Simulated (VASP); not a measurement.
# AgI (F-43m) in VASP: elastic constants with r2SCAN

Aim: the elastic constants of AgI with r2SCAN.

Everything below comes from runs of VASP 6.6.1. Logs are shortened: lines on timing, memory, paths and dates and some standing lists are left out, and cuts for length are marked.

## 1. The cell of the first run

It takes space group F-43m (No. 216, cubic). Conventional cell: a = 6.450 Å, b = 6.450 Å, c = 6.450 Å, α = 90.00°, β = 90.00°, γ = 90.00°. Ag (site symmetry -43m) has 4 I at 2.79 Å within 3.7 Å. Within 3.7 Å of I (site symmetry -43m) lie 4 Ag at 2.79 Å.

## 2. Elastic constants, r2SCAN

Input file INCAR:

```
ALGO = Normal
EDIFF = 1E-8
ENCUT = 550
GGA_COMPAT = F
IBRION = 6
ISIF = 3
ISMEAR = 0
KPAR = 4
LASPH = T
LCHARG = T
LMIXTAU = T
LREAL = F
LWAVE = F
METAGGA = R2SCAN
NELM = 120
NFREE = 2
NSW = 1
POTIM = 0.015
PREC = Accurate
SIGMA = 0.01
```

Input file KPOINTS:

```
k-points
0
Gamma
  8 8 8
```

Input file POSCAR:

```
AgI
1.0
    0.0000000000      3.2247518254      3.2247518254
    3.2247518254      0.0000000000      3.2247518254
    3.2247518254      3.2247518254      0.0000000000
Ag I
1 1
Direct
    0.0000000000      0.0000000000      0.0000000000
    0.7500000000      0.7500000000      0.7500000000
```

Potentials or basis: VASP PAW PBE potentials, release 64 (Ag, I).

Command:

```
cat potpaw_PBE.64/Ag/POTCAR potpaw_PBE.64/I/POTCAR > POTCAR
mpirun -np 4 vasp_std > vasp.out
```

OUTCAR:

```text
EDIFF = 1E-8
   ENCUT = 550
   IBRION = 6
   ISIF = 3
   ISMEAR = 0
   LASPH = T
   LREAL = F
   METAGGA = R2SCAN
   NELM = 120
   NFREE = 2
   NSW = 1
   POTIM = 0.015
   PREC = Accurate

 ion  position               nearest neighbor table
   1  0.000  0.000  0.000-   2 2.79   2 2.79   2 2.79   2 2.79
   2  0.750  0.750  0.750-   1 2.79   1 2.79   1 2.79   1 2.79

  LATTYP: Found a face centered cubic cell.
 ALAT       =     6.4495036508

  Lattice vectors:

 A1 = (   0.0000000000,   3.2247518254,   3.2247518254)
 A2 = (   3.2247518254,   0.0000000000,   3.2247518254)
 A3 = (   3.2247518254,   3.2247518254,   0.0000000000)

Analysis of symmetry for initial positions (statically):
=====================================================================
 Subroutine PRICEL returns:
 Original cell was already a primitive cell.

 Routine SETGRP: Setting up the symmetry group for a
 face centered cubic supercell.

 Subroutine GETGRP returns: Found 24 space group operations
 (whereof 24 operations were pure point group operations)
 out of a pool of 48 trial point group operations.

The static configuration has the point symmetry T_d .

Analysis of symmetry for dynamics (positions and initial velocities):
=====================================================================
 Subroutine PRICEL returns:
 Original cell was already a primitive cell.

 Routine SETGRP: Setting up the symmetry group for a
 face centered cubic supercell.

 Subroutine GETGRP returns: Found 24 space group operations
 (whereof 24 operations were pure point group operations)
 out of a pool of 48 trial point group operations.

The dynamic configuration has the point symmetry T_d .

 Subroutine INISYM returns: Found 24 space group operations
 (whereof 24 operations are pure point group operations),
 and found     1 'primitive' translations

----------------------------------------------------------------------------------------

                                     Primitive cell

  volume of cell :      67.0685

  direct lattice vectors                    reciprocal lattice vectors
     0.000000000  3.224751825  3.224751825    -0.155050691  0.155050691  0.155050691
     3.224751825  0.000000000  3.224751825     0.155050691 -0.155050691  0.155050691
     3.224751825  3.224751825  0.000000000     0.155050691  0.155050691 -0.155050691

  length of vectors
     4.560487767  4.560487767  4.560487767     0.268555675  0.268555675  0.268555675

  position of ions in fractional coordinates (direct lattice)
     0.000000000  0.000000000  0.000000000
     0.750000000  0.750000000  0.750000000

  ion indices of the primitive-cell ions
   primitive index   ion index
                 1           1
                 2           2

----------------------------------------------------------------------------------------

 KPOINTS: k-points

Automatic generation of k-mesh.
 Grid dimensions read from file:
 generate k-points for:    8    8    8

 Generating k-lattice:

  Cartesian coordinates                     Fractional coordinates (reciprocal lattice)
    -0.019381336  0.019381336  0.019381336     0.125000000  0.000000000  0.000000000
     0.019381336 -0.019381336  0.019381336     0.000000000  0.125000000  0.000000000
[... 108 lines left out ...]

------------------------ aborting loop because EDIFF is reached ----------------------------------------

  FORCE on cell =-STRESS in cart. coord.  units (eV):
  Direction    XX          YY          ZZ          XY          YZ          ZX
  --------------------------------------------------------------------------------------
  -------------------------------------------------------------------------------------
  Total        0.7791538      0.7791538      0.7791538      0.0000000     -0.0000000      0.0000000
  in kB       18.6129361     18.6129361     18.6129361      0.0000000     -0.0000000      0.0000000
  external PRESSURE =      18.6129361 kB  Pullay stress =       0.0000000 kB
[... 89 lines left out ...]
  FREE ENERGIE OF THE ION-ELECTRON SYSTEM (eV)
  ---------------------------------------------------
  free  energy   TOTEN  =       -46.4906122015 eV

  energy  without entropy=      -46.4906122015  energy(sigma->0) =      -46.49061220

[... ionic steps 4 to 14 ...]

--------------------------------------- Ionic step       15  -------------------------------------------

 number of electron      17.9999999 magnetization

------------------------ aborting loop because EDIFF is reached ----------------------------------------
[... 67 lines left out ...]
--------------------------------------- Ionic step       17  -------------------------------------------

 number of electron      17.9999997 magnetization

 Free energy of the ion-electron system (eV)
  ---------------------------------------------------
  ext. energy  EPLUGINS =         0.00000000
  ---------------------------------------------------
  free energy    TOTEN  =       -46.50393679 eV

  energy without entropy =      -46.50393679  energy(sigma->0) =      -46.50393679

 E-fermi :   3.2242     XC(G=0):  -9.0481

 val. band max:        3.1291100536   @ k =   0.0000   0.0000   0.0000
 cond. band min:       4.9098476514   @ k =   0.0000   0.0000   0.0000
 fundamental gap:      1.7807375977
 Fermi energy:         3.2242062456

 k-point     1 :       0.0000    0.0000    0.0000
  band No.  band energies     occupation
      1     -10.2186      2.00000
      2      -1.3726      2.00000
      3      -1.3538      2.00000
      4      -1.3347      2.00000
      5      -0.0792      2.00000
      6      -0.0790      2.00000
      7       3.1072      2.00000
      8       3.1185      2.00000
      9       3.1291      2.00000
     10       4.9098      0.00000
     11       9.3100      0.00000
     12       9.3111      0.00000
     13       9.3127      0.00000
[... 354 lines left out ...]
  band No.  band energies     occupation
      1      -9.8449      2.00000
      2      -1.2483      2.00000
      3      -1.1512      2.00000
      4      -0.9618      2.00000
      5      -0.1138      2.00000
      6      -0.0310      2.00000
      7       0.1765      2.00000
      8       1.5047      2.00000
      9       1.9624      2.00000
     10       7.4713      0.00000
     11       8.7809      0.00000
     12      10.0818      0.00000
     13      11.1506      0.00000

 [... further k-points ...]
[... 5 lines left out ...]
  --------------------------------------------------------------------------------------
  -------------------------------------------------------------------------------------
  Total        0.7794445      0.7808635      0.7808635      0.0000000     -0.0778687      0.0000000
  in kB       18.6198810     18.6537786     18.6537786      0.0000000     -1.8601793      0.0000000
  external PRESSURE =      18.6424794 kB  Pullay stress =       0.0000000 kB
[... 17 lines left out ...]
  FREE ENERGIE OF THE ION-ELECTRON SYSTEM (eV)
  ---------------------------------------------------
  free  energy   TOTEN  =       -46.5039367863 eV

  energy  without entropy=      -46.5039367863  energy(sigma->0) =      -46.50393679

 INTERNAL STRAIN TENSORS FROM STRAINED CELLS
 ============================================

 INTERNAL STRAIN TENSOR FOR ION    1 for displacements in x,y,z  (eV/Angst):
          X           Y           Z          XY          YZ          ZX
  --------------------------------------------------------------------------------
  x    -0.00000     0.00000    -0.00000    -0.00000    -5.19946     0.00000
  y    -0.00000    -0.00000    -0.00000    -0.00000     0.00000    -5.19943
  z    -0.00000     0.00000    -0.00000    -5.19928     0.00000     0.00000

 INTERNAL STRAIN TENSORS FROM DISPLACED ATOMS
 ============================================

 INTERNAL STRAIN TENSOR FOR ION    1 for displacements in x,y,z  (eV/Angst):
          X           Y           Z          XY          YZ          ZX
  --------------------------------------------------------------------------------
  x    -0.00000     0.00000     0.00000     0.00000    -5.19553     0.00000
  y     0.00000     0.00000     0.00000     0.00000     0.00000    -5.19553
  z     0.00000     0.00000    -0.00000    -5.19553     0.00000     0.00000

 INTERNAL STRAIN TENSOR FOR ION    2 for displacements in x,y,z  (eV/Angst):
          X           Y           Z          XY          YZ          ZX
  --------------------------------------------------------------------------------
  x     0.00000     0.00000     0.00000     0.00000     5.19184     0.00000
  y    -0.00000     0.00000    -0.00000     0.00000     0.00000     5.19184
  z     0.00000     0.00000     0.00000     5.19184     0.00000     0.00000

 Eigenvectors and eigenvalues of the dynamical matrix
 ----------------------------------------------------

   1 f  =    3.319074 THz    20.854358 2PiTHz  110.712396 cm-1    13.726581 meV
             X         Y         Z           dx          dy          dz
      0.000000  0.000000  0.000000     0.000000   -0.000000    0.735045
      4.837128  4.837128  4.837128     0.000000    0.000000   -0.678018
[... 21 lines left out ...]
   6 f/i=    0.000832 THz     0.005229 2PiTHz    0.027758 cm-1     0.003442 meV
             X         Y         Z           dx          dy          dz
      0.000000  0.000000  0.000000    -0.476611   -0.200781    0.438449
      4.837128  4.837128  4.837128    -0.516698   -0.217668    0.475327

--------------------------------------------------------------------------------------------------------

 ELASTIC MODULI CONTR FROM IONIC RELAXATION (kBar)
 Direction    XX          YY          ZZ          XY          YZ          ZX
 --------------------------------------------------------------------------------
 XX          -0.0000      0.0000      0.0000      0.0000     -0.0000      0.0000
 YY           0.0000     -0.0000      0.0000      0.0000      0.0000     -0.0000
 ZZ           0.0000      0.0000     -0.0000     -0.0000      0.0000      0.0000
 XY           0.0000      0.0000     -0.0000   -245.1722     -0.0000      0.0000
 YZ          -0.0000      0.0000      0.0000     -0.0000   -245.1722     -0.0000
 ZX           0.0000     -0.0000      0.0000      0.0000     -0.0000   -245.1722
 --------------------------------------------------------------------------------

 TOTAL ELASTIC MODULI (kBar)
 Direction    XX          YY          ZZ          XY          YZ          ZX
 --------------------------------------------------------------------------------
 XX         390.1201    359.6084    359.6084      0.0000     -0.0000      0.0000
 YY         359.6084    390.1201    359.6084      0.0000     -0.0000     -0.0000
 ZZ         359.6084    359.6084    390.1201      0.0000      0.0000      0.0000
 XY           0.0000      0.0000      0.0000     54.2939     -0.0000      0.0000
 YZ          -0.0000     -0.0000      0.0000     -0.0000     54.2939     -0.0000
 ZX           0.0000     -0.0000      0.0000      0.0000     -0.0000     54.2939
 --------------------------------------------------------------------------------
```

Run time: 15 min. Hardware: 4 MPI ranks of Intel Xeon 6975P-C (Granite Rapids), shared host; peak memory 0.4 GiB.

Results:

| Quantity | Value |
| --- | --- |
| Elastic constants C11, C12, C44 | 41, 38, 5 GPa |
| Voigt bulk modulus | 39 GPa |
| Highest phonon frequency at Γ, LO-TO splitting left out | 111 cm⁻¹ |

Phonon frequencies in cm⁻¹ (negative: imaginary):
```csv
q point,frequencies
"(0.000, 0.000, 0.000)",0 0 0 111 111 111
```

Elastic tensor in Voigt notation (GPa, in the Cartesian axes of the cell as first typed):
```
41 38 38  0  0  0
38 41 38  0  0  0
38 38 41  0  0  0
 0  0  0  5  0  0
 0  0  0  0  5  0
 0  0  0  0  0  5
```

Clamped-ion elastic tensor (GPa):
```
41 38 38  0  0  0
38 41 38  0  0  0
38 38 41  0  0  0
 0  0  0 30  0  0
 0  0  0  0 30  0
 0  0  0  0  0 30
```

Note on the elastic constants: the cell is under a pressure of 1.9 GPa, the mean of the first three numbers on the first "in kB" line of OUTCAR. VASP's IBRION = 6 tables leave the pressure out of the nine constants of the upper-left block (C11, C12, …, C33). This is a convention, and it matters only for a stressed cell: the moduli and the test of stability need the slopes of stress against strain, which include it. So 1.9 GPa was added to those nine, and the others, such as C44, are unchanged. That makes C11 41 GPa in place of 39, and the Voigt bulk modulus 39 GPa in place of 37. The table in the OUTCAR excerpt is as VASP printed it.

Caveat: the cell is under stress, which shifts elastic constants; the PAW data sets were made with another functional, which shifts forces and pressure a little; spin-orbit coupling is left out, which moves the levels of the heavy elements.
